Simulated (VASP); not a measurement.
# Be2Co (Fmmm) in VASP: notebook, part 2 of 2

VASP 6.6.1.

## (3) Single point, PBE, collinear spin, ferromagnetic start

Contents of INCAR:

```
SYSTEM = Be2Co
ALGO = Normal ; EDIFF = 1E-6
ENCUT = 600 ; GGA = PE
GGA_COMPAT = .False. ; ISIF = 2
ISMEAR = 0 ; ISPIN = 2
ISYM = 0 ; LASPH = .True.
LCHARG = .False. ; LMAXMIX = 4
LORBIT = 11 ; LREAL = .False.
LWAVE = .False. ; MAGMOM = 0 0 1.19
NBANDS = 18 ; NELECT = 13.1
NELM = 200 ; PREC = Accurate
SIGMA = 0.1
```

Contents of KPOINTS:

```
Automatic mesh
0
Gamma
  2 2 2
  0.91 0.44 0.22
```

Contents of POSCAR:

```
Be2Co
1.0
    0.0000000000      1.9194920000      5.3325430000
    1.3384940000      0.0000000000      5.3325430000
    1.3384940000      1.9194920000      0.0000000000
Be Co
2 1
Direct
    0.3360580000      0.3360580000      0.6639420000
    0.6639420000      0.6639420000      0.3360580000
    0.0000000000      0.0000000000      0.0000000000
```

Potentials or basis: VASP PAW PBE potentials, release 64 (Be, Co).

On the command line:

```bash
$ cat potpaw_PBE.64/Be/POTCAR potpaw_PBE.64/Co/POTCAR > POTCAR
$ mpirun -np 1 vasp_std > vasp.out
```

Run time: 2.2 min. Hardware: 1 thread of AMD EPYC (Zen 3), shared host; peak memory 0.22 GiB.

Results (log left out):

| Quantity | Value |
| --- | --- |
| Free energy | -14.2054 eV |
| Largest force | 0.085 eV/Å |
| Net moment | 0.35 μB per cell |
| Site moments | Be -0.01; Co +0.38 μB |
| Valence electrons inside the program's atomic spheres | Be 1.06; Co 8.56 |

Forces on the atoms (eV/Å):
```
Be   0.000  0.000 -0.085
Be   0.000  0.000  0.085
Co   0.000  0.000  0.000
```

Levels at points of the mesh, in eV from the Fermi level:
Spin up:
| k point | band 5 | band 6 | band 7 | band 8 | band 9 | band 10 |
| --- | --- | --- | --- | --- | --- | --- |
| (-0.04, 0.22, 0.11) | -1.26 | -1.03 | -0.42 | -0.33 | 5.02 | 7.14 |
Spin down:
| k point | band 2 | band 3 | band 4 | band 5 | band 6 | band 7 | band 8 | band 9 | band 10 | band 11 |
| --- | --- | --- | --- | --- | --- | --- | --- | --- | --- | --- |
| (-0.04, 0.22, 0.11) | -4.43 | -3.62 | -2.46 | -1.01 | -0.76 | -0.18 | 0.45 | 5.06 | 7.16 | 9.26 |

Caveat: the k points lie up to 1.46 Å⁻¹ apart, too coarse for converged energies, forces and pressures; the cell carries a net charge on a neutralising background, which shifts energy and pressure; the cell is charged against a uniform background, so pressure and absolute levels hang on convention.

## (4) Single point, PBE, collinear spin, ferromagnetic start

Contents of INCAR:

```
SYSTEM = Be2Co
ALGO = Normal
EDIFF = 1E-6
ENCUT = 600
GGA = PE
GGA_COMPAT = .False.
ISIF = 2
ISMEAR = 0
ISPIN = 2
LASPH = .True.
LCHARG = .True.
LELF = .True.
LMAXMIX = 4
LORBIT = 11
LREAL = .False.
LVHAR = .True.
LWAVE = .False.
MAGMOM = 0 0 1.19
NBANDS = 18
NELM = 200
PREC = Accurate
SIGMA = 0.1
```

Contents of KPOINTS:

```
k-points
0
Gamma
  4 4 4
  0 0 0
```

POSCAR is that of step 3.

Potentials or basis: VASP PAW PBE potentials, release 64 (Be, Co).

On the command line:

```bash
$ cat potpaw_PBE.64/Be/POTCAR potpaw_PBE.64/Co/POTCAR > POTCAR
$ mpirun -np 1 vasp_std > vasp.out
```

OUTCAR:

```text
SYSTEM = Be2Co
   EDIFF = 1E-6
   ENCUT = 600
   GGA = PE
   ISIF = 2
   ISMEAR = 0
   ISPIN = 2
   LASPH = .True.
   LORBIT = 11
   LREAL = .False.
   NELM = 200
   PREC = Accurate

 ion  position               nearest neighbor table
   1  0.336  0.336  0.664-   3 2.20   3 2.20   2 2.27   2 2.27   3 2.60   3 2.60
   2  0.664  0.664  0.336-   3 2.20   3 2.20   1 2.27   1 2.27   3 2.60   3 2.60
   3  0.000  0.000  0.000-   2 2.20   2 2.20   1 2.20   1 2.20   1 2.60   2 2.60   2 2.60   1 2.60

  LATTYP: Found a face centered orthorhombic cell.
 ALAT       =     2.6769880000
 B/A-ratio  =     1.4340684381
 C/A-ratio  =     3.9839872274

  Lattice vectors:

 A1 = (   0.0000000000,   1.9194920000,   5.3325430000)
 A2 = (   1.3384940000,   0.0000000000,   5.3325430000)
 A3 = (   1.3384940000,   1.9194920000,   0.0000000000)

Analysis of symmetry for initial positions (statically):
=====================================================================
 Subroutine PRICEL returns:
 Original cell was already a primitive cell.
[... 947 lines left out ...]

------------------------ aborting loop because EDIFF is reached ----------------------------------------

  FORCE on cell =-STRESS in cart. coord.  units (eV):
  Direction    XX          YY          ZZ          XY          YZ          ZX
  --------------------------------------------------------------------------------------
  -------------------------------------------------------------------------------------
  Total       -0.8394036     -0.6116733      0.1427748     -0.0000000      0.0000000      0.0000000
  in kB      -49.0811014    -35.7653964      8.3482402     -0.0000000      0.0000000      0.0000000
  external PRESSURE =     -25.4994192 kB  Pullay stress =       0.0000000 kB

 VOLUME and BASIS-vectors are now :
 -----------------------------------------------------------------------------
  energy-cutoff  :      600.00
  volume of cell :       27.40
      direct lattice vectors                 reciprocal lattice vectors
     0.000000000  1.919492000  5.332543000    -0.373554159  0.260485587  0.093763895
     1.338494000  0.000000000  5.332543000     0.373554159 -0.260485587  0.093763895
     1.338494000  1.919492000  0.000000000     0.373554159  0.260485587 -0.093763895

 POSITION                                       TOTAL-FORCE (eV/Angst)
 -----------------------------------------------------------------------------------
      1.33849      1.91949      3.58409         0.000000     -0.000000      0.070379
      1.33849      1.91949      7.08100         0.000000     -0.000000     -0.070379
      0.00000      0.00000      0.00000         0.000000      0.000000      0.000000
 -----------------------------------------------------------------------------------
    total drift:                                0.000000     -0.000000      0.000000

  FREE ENERGIE OF THE ION-ELECTRON SYSTEM (eV)
  ---------------------------------------------------
  free  energy   TOTEN  =       -14.7304584213 eV

  energy  without entropy=      -14.7208461912  energy(sigma->0) =      -14.72565231

 total charge

# of ion       s       p       d       tot
------------------------------------------
    1        0.412   0.643   0.000   1.055
    2        0.412   0.643   0.000   1.055
    3        0.506   0.607   7.402   8.515
--------------------------------------------------
tot          1.330   1.893   7.402  10.625

 magnetization (x)

# of ion       s       p       d       tot
------------------------------------------
    1       -0.002  -0.013   0.000  -0.014
    2       -0.002  -0.013   0.000  -0.014
    3       -0.002  -0.008   0.521   0.511
--------------------------------------------------
tot         -0.005  -0.034   0.521   0.483
```

Wall time 57 s (1 thread of Intel Xeon 8481C, shared host); peak memory 0.24 GiB.

What came out:

```
Free energy                                           : -14.7305 eV
Pressure                                              : -2.5 GPa
Largest force                                         : 0.070 eV/Å
Net moment                                            : 0.47 μB per cell
Site moments                                          : Be -0.01; Co +0.51 μB
Valence electrons inside the program's atomic spheres : Be 1.05; Co 8.52
```

Forces on the atoms (eV/Å):
```
Be   0.000  0.000  0.070
Be   0.000  0.000 -0.070
Co   0.000  0.000  0.000
```

Stress tensor (GPa, compression positive):
```
-4.91  0.00  0.00
 0.00 -3.58  0.00
 0.00  0.00  0.83
```

Caveat: the k points lie up to 0.73 Å⁻¹ apart.
